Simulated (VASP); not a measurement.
# Ga2As3 (P-3m1) in VASP: single point with PBE

Aim: the single point of Ga2As3 with PBE.

Everything below comes from runs of VASP 6.6.1. Logs are shortened: lines on timing, memory, paths and dates and some standing lists are left out, and cuts for length are marked.

**1. The cell of the first run**

It takes space group P-3m1 (No. 164, trigonal). The conventional cell has a = 4.259 Å, b = 4.259 Å, c = 7.126 Å, α = 90.00°, β = 90.00°, γ = 120.00°. Ga (site symmetry 3m) has 7 As at 2.72 to 3.17 Å and 3 Ga at 3.37 Å within 3.6 Å. Within 3.6 Å of As (site symmetry -3m) lie 6 Ga at 2.72 Å. As (site symmetry 3m) has 3 As at 2.59 Å and 4 Ga at 2.82 to 3.17 Å within 3.4 Å.

The cell was generated, and may not be a known phase.

**2. Single point, PBE**

Contents of INCAR:

```
SYSTEM = Ga2As3
PREC     = Accurate       ! precision mode
ENCUT    = 500            ! plane-wave cutoff, eV
EDIFF    = 1E-6           ! SCF threshold, eV
ISMEAR   = 0              ! smearing method
SIGMA    = 0.2            ! smearing width, eV
LREAL    = .FALSE.        ! projectors in reciprocal space
LASPH    = .TRUE.         ! aspherical terms in the spheres
NELM     = 120            ! most SCF steps
ALGO     = Normal         ! electronic algorithm
ISIF     = 2              ! what is computed and relaxed
LWAVE    = .FALSE.        ! write WAVECAR
LCHARG   = .FALSE.        ! write CHGCAR
GGA      = PE             ! functional
NBANDS   = 28             ! bands
GGA_COMPAT= .FALSE.
```

Contents of KPOINTS:

```
Automatic mesh
0
G
  4 4 3
  0 0 0
```

Contents of POSCAR:

```
Ga2As3
1.0
    4.2589172102      0.0000000000      0.0000000000
   -2.1294586051      3.6883304966      0.0000000000
    0.0000000000      0.0000000000      7.1258654059
Ga As
2 3
Direct
    0.3333333333      0.6666666667      0.1620415037
    0.6666666667      0.3333333333      0.8379584963
    0.0000000000      0.0000000000      0.0000000000
    0.3333333333      0.6666666667      0.5571426275
    0.6666666667      0.3333333333      0.4428573725
```

Potentials or basis: VASP PAW PBE potentials, release 64 (Ga_d, As).

On the command line:

```sh
cat potpaw_PBE.64/Ga_d/POTCAR potpaw_PBE.64/As/POTCAR > POTCAR
mpirun -np 1 vasp_std > vasp.out
```

OUTCAR:

```text
SYSTEM = Ga2As3
   PREC = Accurate
   ENCUT = 500
   EDIFF = 1E-6
   ISMEAR = 0
   LREAL = .FALSE.
   LASPH = .TRUE.
   NELM = 120
   ISIF = 2
   GGA = PE

 ion  position               nearest neighbor table
   1  0.333  0.667  0.162-   3 2.72   3 2.72   3 2.72   4 2.82
   2  0.667  0.333  0.838-   3 2.72   3 2.72   3 2.72   5 2.82
   3  0.000  0.000  0.000-   1 2.72   2 2.72   1 2.72   2 2.72   2 2.72   1 2.72
   4  0.333  0.667  0.557-   5 2.59   5 2.59   5 2.59   1 2.82
   5  0.667  0.333  0.443-   4 2.59   4 2.59   4 2.59   2 2.82

  LATTYP: Found a hexagonal cell.
 ALAT       =     4.2589172102
 C/A-ratio  =     1.6731636362

  Lattice vectors:

 A1 = (   4.2589172102,   0.0000000000,   0.0000000000)
 A2 = (  -2.1294586051,   3.6883304966,   0.0000000000)
 A3 = (   0.0000000000,   0.0000000000,   7.1258654059)

Analysis of symmetry for initial positions (statically):
=====================================================================
 Subroutine PRICEL returns:
 Original cell was already a primitive cell.

 Routine SETGRP: Setting up the symmetry group for a
 hexagonal supercell.

 Subroutine GETGRP returns: Found 12 space group operations
 (whereof 12 operations were pure point group operations)
 out of a pool of 24 trial point group operations.

The static configuration has the point symmetry D_3d.

Analysis of symmetry for dynamics (positions and initial velocities):
=====================================================================
 Subroutine PRICEL returns:
 Original cell was already a primitive cell.

 Routine SETGRP: Setting up the symmetry group for a
 hexagonal supercell.

 Subroutine GETGRP returns: Found 12 space group operations
 (whereof 12 operations were pure point group operations)
 out of a pool of 24 trial point group operations.

The dynamic configuration has the point symmetry D_3d.

 Subroutine INISYM returns: Found 12 space group operations
 (whereof 12 operations are pure point group operations),
 and found     1 'primitive' translations

----------------------------------------------------------------------------------------

                                     Primitive cell

  volume of cell :     111.9352

  direct lattice vectors                    reciprocal lattice vectors
     4.258917210  0.000000000  0.000000000     0.234801465  0.135562689  0.000000000
[... 76 lines left out ...]
   EDIFF  = 0.1E-05   stopping-criterion for ELM
   LREAL  =      F    real-space projection
   EDIFFG = 0.1E-04   stopping-criterion for IOM
   NSW    =      0    number of steps for IOM
   IBRION =     -1    ionic relax: 0-MD 1-quasi-New 2-CG
   NFREE  =      0    steps in history (QN), initial steepest desc. (CG)
   ISIF   =      2    stress and relaxation
   ISYM   =      2    0-nonsym 1-usesym 2-fastsym
   POTIM  = 0.5000    time-step for ionic-motion
   TEBEG  =    0.0;   TEEND  =   0.0 temperature during run
   PSTRESS=    0.0 pullay stress
   NELECT =      41.0000    total number of electrons
   NUPDOWN=      -1.0000    fix difference up-down
   EMIN   =  10.00;   EMAX   =-10.00  energy-range for DOS
   EFERMI =   0.00;   METHOD = LEGACY
   ISMEAR =     0;   SIGMA  =   0.20  broadening in eV -4-tet -1-fermi 0-gaus
   EFERMI_NEDOS =   21; number of points for ismear=-14 and -15
   IALGO  =     38    algorithm
   IMIX   =      4    mixing-type and parameters
     AMIX     =   0.40;   BMIX     =  1.00
     AMIX_MAG =   1.60;   BMIX_MAG =  1.00
  volume/ion in A,a.u.               =      22.39       151.08
  Fermi-wavevector in a.u.,A,eV,Ry     =   1.171334  2.213499 18.667495  1.372022
  Thomas-Fermi vector in A             =   2.307779
   LORBIT       =      0    0 simple, 1 ext, 2 COOP (PROOUT), +10 PAW based schemes
   GGA     = PE    functional components
   LHFCALC =     F    Hartree Fock is set to
   AEXX    =    0.0000 exact exchange contribution
   IVDW    =     0    specifies the selected vdW correction
   LEPSILON=     F    determine dielectric tensor
   LRPA    =     F    only Hartree local field effects (RPA)
 non-spin polarized calculation
 Gauss-broadening in eV      SIGMA  =   0.20
  energy-cutoff  :      500.00
  volume of cell :      111.94
 maximum number of plane-waves:      2858
 NGX is ok and might be reduce to    32

 number of electron      41.0000014 magnetization

 Free energy of the ion-electron system (eV)
  ---------------------------------------------------
  ext. energy  EPLUGINS =         0.00000000
  ---------------------------------------------------
  free energy    TOTEN  =       -19.56245084 eV

  energy without entropy =      -19.53700786  energy(sigma->0) =      -19.54972935

 E-fermi :   4.7188     XC(G=0):  -9.8752

 val. band max:        4.2520839209   @ k =   0.2500   0.2500   0.0000
 cond. band min:       4.7921295246   @ k =   0.0000   0.2500   0.3333
 fundamental gap:      0.5400456037
 Fermi energy:         4.7188402485

 k-point     1 :       0.0000    0.0000    0.0000
  band No.  band energies     occupation
      1     -10.3676      2.00000
      2     -10.3626      2.00000
      3     -10.3587      2.00000
      4     -10.3587      2.00000
      5     -10.3519      2.00000
      6     -10.3519      2.00000
[... 268 lines left out ...]
     27      10.1633      0.00000
     28      10.6496      0.00000

------------------------ aborting loop because EDIFF is reached ----------------------------------------

  FORCE on cell =-STRESS in cart. coord.  units (eV):
  Direction    XX          YY          ZZ          XY          YZ          ZX
  --------------------------------------------------------------------------------------
  -------------------------------------------------------------------------------------
  Total        0.0939880      0.0939880      0.3062816     -0.0000000      0.0000000      0.0000000
  in kB        1.3452920      1.3452920      4.3839427     -0.0000000      0.0000000      0.0000000
  external PRESSURE =       2.3581756 kB  Pullay stress =       0.0000000 kB

 VOLUME and BASIS-vectors are now :
 -----------------------------------------------------------------------------
  energy-cutoff  :      500.00
  volume of cell :      111.94
      direct lattice vectors                 reciprocal lattice vectors
     4.258917210  0.000000000  0.000000000     0.234801465  0.135562689  0.000000000
    -2.129458605  3.688330497  0.000000000     0.000000000  0.271125378  0.000000000
     0.000000000  0.000000000  7.125865406     0.000000000  0.000000000  0.140333832

 POSITION                                       TOTAL-FORCE (eV/Angst)
 -----------------------------------------------------------------------------------
     -0.00000      2.45889      1.15469         0.000000     -0.000000     -0.001341
      2.12946      1.22944      5.97118        -0.000000      0.000000      0.001341
      0.00000      0.00000      0.00000         0.000000     -0.000000      0.000000
     -0.00000      2.45889      3.97012         0.000000      0.000000      0.013669
      2.12946      1.22944      3.15574         0.000000     -0.000000     -0.013669
 -----------------------------------------------------------------------------------
    total drift:                               -0.000000      0.000000     -0.000000

  FREE ENERGIE OF THE ION-ELECTRON SYSTEM (eV)
  ---------------------------------------------------
  free  energy   TOTEN  =       -19.5624508437 eV

  energy  without entropy=      -19.5370078564  energy(sigma->0) =      -19.54972935
```

stdout:

```text
POSCAR found type information on POSCAR GaAs
 POSCAR found :  2 types and       5 ions
 scaLAPACK will be used
 LDA part: xc-table for (Slater+PW92), standard interpolation
 POSCAR, INCAR and KPOINTS ok, starting setup
 FFT: planning ... GRIDC
 FFT: planning ... GRID_SOFT
 FFT: planning ... GRID
 WAVECAR not read
 entering main loop
```

Run time: 33 s. Hardware: 1 thread of Intel Xeon 8481C, shared host; peak memory 0.23 GiB.

Results:

| Quantity | Value |
| --- | --- |
| Free energy | -19.5625 eV |
| Pressure | 0.2 GPa |
| Largest force | 0.014 eV/Å |
| Band gap on the k mesh | zero (an odd number of electrons rules out a gap without spin polarisation) |

Forces on the atoms (eV/Å):
```
Ga   0.000  0.000 -0.001
Ga   0.000  0.000  0.001
As   0.000  0.000  0.000
As   0.000  0.000  0.014
As   0.000  0.000 -0.014
```

Stress tensor (GPa, compression positive):
```
0.13 0.00 0.00
0.00 0.13 0.00
0.00 0.00 0.44
```

Caveat: the k points lie up to 0.43 Å⁻¹ apart, too coarse for converged energies and pressures of a metal; an odd number of electrons without spin polarisation forces a metal; a magnetic or distorted state may lie lower.

The gap in the log of VASP goes by the Fermi energy; the results here count the filled bands.